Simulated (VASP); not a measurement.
Crystal: Pd.

```
CELL_PARAMETERS angstrom
2.62607 0.00000 0.00000
0.00000 2.62607 0.00000
0.00000 0.00000 2.58678
ATOMIC_POSITIONS crystal
Pd 0.00000 0.00000 0.00000
```

This isn't the form of Pd at room conditions, which is fcc.

This cell differs from its parent crystal: z stretched by -1 % at fixed volume.

Base run:

- Program: VASP 6.6.1
- Functional: PBE
- Potentials or basis: VASP PAW PBE potentials, release 64 (Pd)
- Cutoff: 500 eV
- k mesh: 13 × 13 × 13
- Occupations: fermi-dirac, width 0.03 eV
- Spin: no spin polarisation

Its results: band gap on the k mesh zero (bands 5 and 6 overlap by 1.72 eV); pressure -0.2 GPa.

Question: The run is repeated on the same cell with these changes: cutoff from 500 eV to 400 eV; further incar settings from ALGO = Normal; EDIFF = 1e-06; NBANDS = 11 to ALGO = Normal; EDIFF = 1e-08; NBANDS = 11; ISYM = 0. What comes out?

Answer: Band gap on the k mesh zero (bands 5 and 6 overlap by 1.72 eV); pressure -0.7 GPa.

Cost: of two timed runs behind this, the shorter took 14 s of wall time and the longer 66 s, on one MPI rank of Intel Xeon 8481C. Among them: PBE single point, 14 s. Launch command: `mpirun -np 1 vasp_std > vasp.out`. The hosts were shared with other jobs.
